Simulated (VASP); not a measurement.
# GaSb in VASP: single point with PBE+D3(BJ)

Aim: the single point of GaSb with PBE+D3(BJ).

All numbers are computed with VASP 6.6.1; they aren't measurements. Logs are shortened: lines on timing, memory, paths and dates and some standing lists are left out, and cuts for length are marked.

### Step 1. The cell of the first run

The cell holds a slab with vacuum, 4 atoms: a = 4.349 Å, b = 4.349 Å, c = 18.910 Å, α = 90.00°, β = 90.00°, γ = 120.00°.

### Step 2. Single point, PBE+D3(BJ), collinear spin

Contents of INCAR:

```
ALGO = Normal
DIPOL = 0.5 0.5 0.386
EDIFF = 1E-6
ENCUT = 400
GGA = PE
GGA_COMPAT = F
IDIPOL = 3
ISIF = 2
ISMEAR = 0
ISPIN = 2
IVDW = 12
LASPH = T
LCHARG = F
LDIPOL = T
LORBIT = 11
LREAL = F
LWAVE = F
MAGMOM = 0.2 0.2 0.2 0.2
NBANDS = 30
NELM = 200
NELMDL = -8
PREC = Accurate
SIGMA = 0.05
```

Contents of KPOINTS:

```
k-points
0
Gamma
  6 6 1
```

Contents of POSCAR:

```
GaSb
1.0
    4.3491655393      0.0000000000      0.0000000000
   -2.1745827696      3.7664878423      0.0000000000
    0.0000000000      0.0000000000     18.9102905197
Ga Sb
2 2
Direct
    0.3333333333      0.6666666667      0.2752546427
    1.3333333333      0.6666666667      0.5346449072
    0.6666666667      0.3333333333      0.2379656725
    1.0000000000      1.0000000000      0.4973559370
```

Potentials or basis: VASP PAW PBE potentials, release 64 (Ga_d, Sb).

Started as:

```console
$ cat potpaw_PBE.64/Ga_d/POTCAR potpaw_PBE.64/Sb/POTCAR > POTCAR
$ mpirun -np 1 vasp_std > vasp.out
```

OUTCAR:

```text
EDIFF = 1E-6
   ENCUT = 400
   GGA = PE
   ISIF = 2
   ISMEAR = 0
   ISPIN = 2
   IVDW = 12
   LASPH = T
   LORBIT = 11
   LREAL = F
   NELM = 200
   NELMDL = -8
   PREC = Accurate
 IVDW          = 12

 ion  position               nearest neighbor table
   1  0.333  0.667  0.275-   3 2.61   3 2.61   3 2.61
   2  0.333  0.667  0.535-   4 2.61   4 2.61   4 2.61
   3  0.667  0.333  0.238-   1 2.61   1 2.61   1 2.61
   4  0.000  0.000  0.497-   2 2.61   2 2.61   2 2.61

  LATTYP: Found a hexagonal cell.
 ALAT       =     4.3491655393
 C/A-ratio  =     4.3480273052

  Lattice vectors:

 A1 = (   4.3491655393,   0.0000000000,   0.0000000000)
 A2 = (  -2.1745827696,   3.7664878423,   0.0000000000)
 A3 = (   0.0000000000,   0.0000000000,  18.9102905197)

Analysis of symmetry for initial positions (statically):
=====================================================================
 Subroutine PRICEL returns:
 Original cell was already a primitive cell.

 Routine SETGRP: Setting up the symmetry group for a
 hexagonal supercell.

 Subroutine GETGRP returns: Found  6 space group operations
 (whereof  6 operations were pure point group operations)
 out of a pool of 24 trial point group operations.

The static configuration has the point symmetry C_3v.

Analysis of symmetry for dynamics (positions and initial velocities):
=====================================================================
 Subroutine PRICEL returns:
 Original cell was already a primitive cell.

 Routine SETGRP: Setting up the symmetry group for a
 hexagonal supercell.

 Subroutine GETGRP returns: Found  6 space group operations
 (whereof  6 operations were pure point group operations)
 out of a pool of 24 trial point group operations.

The dynamic configuration has the point symmetry C_3v.

Analysis of structural, dynamic, and magnetic symmetry:
=====================================================================
 Subroutine PRICEL returns:
 Original cell was already a primitive cell.

 Routine SETGRP: Setting up the symmetry group for a
 hexagonal supercell.

 Subroutine GETGRP returns: Found  6 space group operations
 (whereof  6 operations were pure point group operations)
 out of a pool of 24 trial point group operations.

The overall configuration has the point symmetry C_3v.

 Subroutine INISYM returns: Found  6 space group operations
 (whereof  6 operations are pure point group operations),
 and found     1 'primitive' translations

----------------------------------------------------------------------------------------

                                     Primitive cell

  volume of cell :     309.7710

  direct lattice vectors                    reciprocal lattice vectors
     4.349165539  0.000000000  0.000000000     0.229929165  0.132749665  0.000000000
    -2.174582770  3.766487842  0.000000000     0.000000000  0.265499330  0.000000000
     0.000000000  0.000000000 18.910290520     0.000000000  0.000000000  0.052881261

  length of vectors
     4.349165539  4.349165539 18.910290520     0.265499330  0.265499330  0.052881261

  position of ions in fractional coordinates (direct lattice)
     0.333333333  0.666666667  0.275254643
     0.333333333  0.666666667  0.534644907
     0.666666667  0.333333333  0.237965673
     0.000000000  0.000000000  0.497355937

  ion indices of the primitive-cell ions
   primitive index   ion index
                 1           1
                 2           2
                 3           3
                 4           4

----------------------------------------------------------------------------------------

 KPOINTS: k-points

Automatic generation of k-mesh.
 Grid dimensions read from file:
 generate k-points for:    6    6    1

 Generating k-lattice:

  Cartesian coordinates                     Fractional coordinates (reciprocal lattice)
     0.038321527  0.022124944  0.000000000     0.166666667  0.000000000  0.000000000
     0.000000000  0.044249888  0.000000000     0.000000000  0.166666667  0.000000000
     0.000000000  0.000000000  0.052881261     0.000000000  0.000000000  1.000000000

  Length of vectors
     0.044249888  0.044249888  0.052881261

  Shift w.r.t. Gamma in fractional coordinates (k-lattice)
     0.000000000  0.000000000  0.000000000

 Subroutine IBZKPT returns following result:
 ===========================================

 Found      7 irreducible k-points:

 Following reciprocal coordinates:
            Coordinates               Weight
  0.000000  0.000000  0.000000      1.000000
  0.166667 -0.000000  0.000000      6.000000
  0.333333  0.000000  0.000000      6.000000
  0.500000 -0.000000  0.000000      3.000000
  0.166667  0.166667  0.000000      6.000000
  0.333333  0.166667  0.000000     12.000000
  0.333333  0.333333  0.000000      2.000000
   k-points           NKPTS =      7   k-points in BZ     NKDIM =      7   number of bands    NBANDS=     30
   number of dos      NEDOS =    301   number of ions     NIONS =      4
   total plane-waves  NPLWV =  98784
   dimension x,y,z NGX =    28 NGY =   28 NGZ =  126
   dimension x,y,z NGXF=    56 NGYF=   56 NGZF=  252
   ions per type =               2   2
   NGX,Y,Z   is equivalent  to a cutoff of  10.70, 10.70, 11.08 a.u.
   NGXF,Y,Z  is equivalent  to a cutoff of  21.41, 21.41, 22.15 a.u.
 SYSTEM =  unknown system
   PREC   = accura    normal or accurate (medium, high low for compatibility)
   ISTART =      0    job   : 0-new  1-cont  2-samecut
   ICHARG =      2    charge: 1-file 2-atom 10-const
   ISPIN  =      2    spin polarized calculation?
   LNONCOLLINEAR =      F non collinear calculations
   LSORBIT =      F    spin-orbit coupling
   LASPH  =      T    aspherical Exc in radial PAW
   ENCUT  =  400.0 eV  29.40 Ry    5.42 a.u.   7.09  7.09 30.84*2*pi/ulx,y,z
   NELM   =    200;   NELMIN=  2; NELMDL= -8     # of ELM steps
   EDIFF  = 0.1E-05   stopping-criterion for ELM
   LREAL  =      F    real-space projection
   EDIFFG = 0.1E-04   stopping-criterion for IOM
   NSW    =      0    number of steps for IOM
   IBRION =     -1    ionic relax: 0-MD 1-quasi-New 2-CG
   NFREE  =      0    steps in history (QN), initial steepest desc. (CG)
   ISIF   =      2    stress and relaxation
   ISYM   =      2    0-nonsym 1-usesym 2-fastsym
   POTIM  = 0.5000    time-step for ionic-motion
   TEBEG  =    0.0;   TEEND  =   0.0 temperature during run
   PSTRESS=    0.0 pullay stress
   NELECT =      36.0000    total number of electrons
   NUPDOWN=      -1.0000    fix difference up-down
   EMIN   =  10.00;   EMAX   =-10.00  energy-range for DOS
   EFERMI =   0.00;   METHOD = LEGACY
   ISMEAR =     0;   SIGMA  =   0.05  broadening in eV -4-tet -1-fermi 0-gaus
   EFERMI_NEDOS =   21; number of points for ismear=-14 and -15
   IALGO  =     38    algorithm
   IMIX   =      4    mixing-type and parameters
     AMIX     =   0.40;   BMIX     =  1.00
     AMIX_MAG =   1.60;   BMIX_MAG =  1.00
  volume/ion in A,a.u.               =      77.44       522.61
  Fermi-wavevector in a.u.,A,eV,Ry     =   0.798906  1.509713  8.683919  0.638250
  Thomas-Fermi vector in A             =   1.905907
   LORBIT       =     11    0 simple, 1 ext, 2 COOP (PROOUT), +10 PAW based schemes
   GGA     = PE    functional components
   LHFCALC =     F    Hartree Fock is set to
   AEXX    =    0.0000 exact exchange contribution
   IVDW    =    12    specifies the selected vdW correction
   LEPSILON=     F    determine dielectric tensor
   LRPA    =     F    only Hartree local field effects (RPA)
 spin polarized calculation
 Gauss-broadening in eV      SIGMA  =   0.05
  energy-cutoff  :      400.00
  volume of cell :      309.77
 maximum number of plane-waves:      5661
   NGX = 15   NGY = 15   NGZ = 61

 number of electron      35.9999989 magnetization       0.0002240

 number of electron      35.9999989 magnetization      -0.0000252

 dipolmoment           0.000000      0.000000     -0.088397 electrons x Angstroem

 Free energy of the ion-electron system (eV)
  ---------------------------------------------------
  ext. energy  EPLUGINS =         0.00000000
  ---------------------------------------------------
  free energy    TOTEN  =       -13.19000354 eV

  energy without entropy =      -13.19000354  energy(sigma->0) =      -13.19000354

 E-fermi :  -1.0572     XC(G=0):  -4.2891

 val. band max:       -1.2740872039   @ k =   0.0000   0.0000   0.0000
 cond. band min:      -0.8370163101   @ k =   0.0000   0.0000   0.0000
 fundamental gap:      0.4370708938
 Fermi energy:        -1.0571546065

 spin component 1

 k-point     1 :       0.0000    0.0000    0.0000
  band No.  band energies     occupation
      1     -16.3311      1.00000
      2     -16.2760      1.00000
      3     -16.2760      1.00000
      4     -16.2118      1.00000
      5     -16.2118      1.00000
      6     -15.8573      1.00000
[... 220 lines left out ...]
     29       5.2925      0.00000
     30       5.9672      0.00000
 Fermi energy:        -1.0571546065

 spin component 2

 k-point     1 :       0.0000    0.0000    0.0000
  band No.  band energies     occupation
      1     -16.3311      1.00000
      2     -16.2760      1.00000
      3     -16.2760      1.00000
      4     -16.2118      1.00000
      5     -16.2118      1.00000
      6     -15.8573      1.00000
[... 220 lines left out ...]
     29       5.2932      0.00000
     30       5.9675      0.00000

------------------------ aborting loop because EDIFF is reached ----------------------------------------

 vacuum level on the upper side and lower side of the slab       (xc-potential included)        -0.475         0.471

 Edisp (eV)   -0.72091

 E8    (eV) :    -0.3454

  FORCE on cell =-STRESS in cart. coord.  units (eV):
  Direction    XX          YY          ZZ          XY          YZ          ZX
  --------------------------------------------------------------------------------------
  -------------------------------------------------------------------------------------
  Total      -0.16531    -0.16531    -0.75305    -0.00000     0.00000     0.00000
  in kB      -0.85503    -0.85503    -3.89487    -0.00000     0.00000     0.00000
  external pressure =       -1.87 kB  Pullay stress =        0.00 kB

 VOLUME and BASIS-vectors are now :
 -----------------------------------------------------------------------------
  energy-cutoff  :      400.00
  volume of cell :      309.77
      direct lattice vectors                 reciprocal lattice vectors
     4.349165539  0.000000000  0.000000000     0.229929165  0.132749665  0.000000000
    -2.174582770  3.766487842  0.000000000     0.000000000  0.265499330  0.000000000
     0.000000000  0.000000000 18.910290520     0.000000000  0.000000000  0.052881261

 POSITION                                       TOTAL-FORCE (eV/Angst)
 -----------------------------------------------------------------------------------
     -0.00000      2.51099      5.20515        -0.000000     -0.000000      0.115469
     -0.00000      2.51099     10.11029         0.000000      0.000000     -0.002155
      2.17458      1.25550      4.50000        -0.000000      0.000000      0.029390
      0.00000      0.00000      9.40515         0.000000     -0.000000     -0.142704
 -----------------------------------------------------------------------------------
    total drift:                               -0.000001      0.000002     -0.001387

  FREE ENERGIE OF THE ION-ELECTRON SYSTEM (eV)
  ---------------------------------------------------
  free  energy   TOTEN  =       -13.9109159480 eV

  energy  without entropy=      -13.9109159480  energy(sigma->0) =      -13.91091595

 vacuum level on the upper side and lower side of the slab         2.884         3.858

 total charge

# of ion       s       p       d       tot
------------------------------------------
    1        0.963   0.669   9.951  11.583
    2        0.964   0.670   9.951  11.586
    3        1.157   1.290   0.021   2.468
    4        1.157   1.287   0.021   2.466
--------------------------------------------------
tot          4.242   3.916  19.945  28.103

 magnetization (x)

# of ion       s       p       d       tot
------------------------------------------
    1        0.000  -0.000   0.000  -0.000
    2        0.000   0.000   0.000   0.000
    3        0.000   0.000  -0.000   0.000
    4        0.000   0.000   0.000   0.000
--------------------------------------------------
tot          0.000   0.000   0.000   0.000
```

It took 3.8 min on 1 thread of Intel Xeon Platinum 8488C (Sapphire Rapids), shared host; peak memory 0.4 GiB.

Results:

- Free energy: -13.9109 eV
- Largest force: 0.143 eV/Å
- Band gap on the k mesh: 0.44 eV
- Net moment: 0.00 μB per cell
- Valence electrons inside the program's atomic spheres: Ga 11.58, 11.59; Sb 2.47
- Dispersion energy per atom: -0.180 eV

Forces on the atoms (eV/Å):
```
Ga   0.000  0.000  0.115
Ga   0.000  0.000 -0.002
Sb   0.000  0.000  0.029
Sb   0.000  0.000 -0.143
```

Caveat: spin-orbit coupling is left out, which moves the levels of the heavy elements.
